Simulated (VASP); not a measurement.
Input of a VASP 6.6.1 run:

The input INCAR:

```
SYSTEM = SiNi
PREC = Accurate
ENCUT = 520
EDIFF = 1E-6
ISMEAR = 0
SIGMA = 0.15
LREAL = .False.
LASPH = .True.
NELM = 60
ALGO = Normal
ISIF = 2
LWAVE = .False.
LCHARG = .True.
GGA = PE
LELF = .True.
LVHAR = .True.
NBANDS = 38
```

The input KPOINTS:

```
regular mesh
0
Gamma
  8 12 8
  0 0 0
```

POSCAR

```
SiNi
1.0
    5.1540864102      0.0000000000      0.0000000000
    0.0000000000      3.3923674387      0.0000000000
    0.0000000000      0.0000000000      5.6197139747
Si Ni
4 4
Direct
    0.3212470398      0.7500000000      0.0840781290
    0.1787529602      0.2500000000      0.5840781290
    0.8212470398      0.7500000000      0.4159218710
    0.6787529602      0.2500000000      0.9159218710
    0.0082175838      0.2500000000      0.1884869323
    0.4917824162      0.7500000000      0.6884869323
    0.5082175838      0.2500000000      0.3115130677
    0.9917824162      0.7500000000      0.8115130677
```

Potentials or basis: VASP PAW PBE potentials, release 64 (Si, Ni).

Command:

```console
$ cat potpaw_PBE.64/Si/POTCAR potpaw_PBE.64/Ni/POTCAR > POTCAR
$ mpirun -np 1 vasp_std > vasp.out
```

Q: Predict the pressure.

A: -0.8 GPa.

Q: What does it give for the largest force?

A: 0.040 eV/Å.

Stress tensor (GPa, compression positive):
```
-0.58  0.00  0.00
 0.00 -1.35  0.00
 0.00  0.00 -0.62
```

Caveat: the cell differs from its parent crystal (strain +0.0050 x Voigt [0, 1, 0, 0, 0, 0]). Spin polarisation is off, so any magnetic state and its effect on volume and gap are missing.

Cost: the PBE single point behind this (8 atoms in its input) took 14 min of wall time on one MPI rank of Intel Xeon Platinum 8259CL (Skylake/Cascade Lake). The host was shared, so the time is rough.
